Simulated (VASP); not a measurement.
Write the native input for VASP 6.6.1 that does the following.

* Task: single point
* Functional: PBEsol
* Potentials or basis: VASP PAW PBE potentials, release 64 (Os)
* Cutoff: 600 eV
* k mesh: 14 × 14 × 14
* Occupations: fermi-dirac, width 0.05 eV
* Spin: no spin polarisation
* Dipole correction: no
* Further INCAR settings: ALGO = Normal; EDIFF = 1e-06; NBANDS = 10

The structure of Os lies in POSCAR:

```
Os
1.0
    0.0389000000      1.9644500000      1.9644500000
    1.9644500000      0.0389000000      1.9644500000
    1.9644500000      1.9644500000      0.0389000000
Os
1
Direct
    0.0000000000      0.0000000000      0.0000000000
```

This cell differs from its parent crystal: equal xy, yz and zx shear strains of +2 %.

One way to write it, as run:

INCAR

```
SYSTEM = Os
PREC = Accurate
ENCUT = 600
EDIFF = 1E-6
ISMEAR = -1
SIGMA = 0.05
LREAL = .FALSE.
LASPH = .TRUE.
NELM = 120
ALGO = Normal
ISIF = 2
LWAVE = .FALSE.
LCHARG = .FALSE.
GGA = PS
NBANDS = 10
GGA_COMPAT = .FALSE.
```

KPOINTS

```
regular mesh
0
G
  14 14 14
  0 0 0
```

Potentials or basis: VASP PAW PBE potentials, release 64 (Os).

Launch:

```bash
$ cat potpaw_PBE.64/Os/POTCAR > POTCAR
$ mpirun -np 1 vasp_std > vasp.out
```

Results of the run:

- Pressure: -19.3 GPa
- Band gap on the k mesh: zero (bands 4 and 5 overlap by 3.48 eV)

Caveat: the cell differs from its parent crystal (equal xy, yz and zx shear strains of +2 %); the cell stands under tension; the PAW data sets were made with another functional, which shifts forces and pressure a little; spin-orbit coupling is left out, which moves the levels of the heavy elements.

It took 23 s on 1 thread of Intel(R) Xeon(R) Processor (Emerald Rapids), with other jobs on the host, peak memory 0.19 GiB.
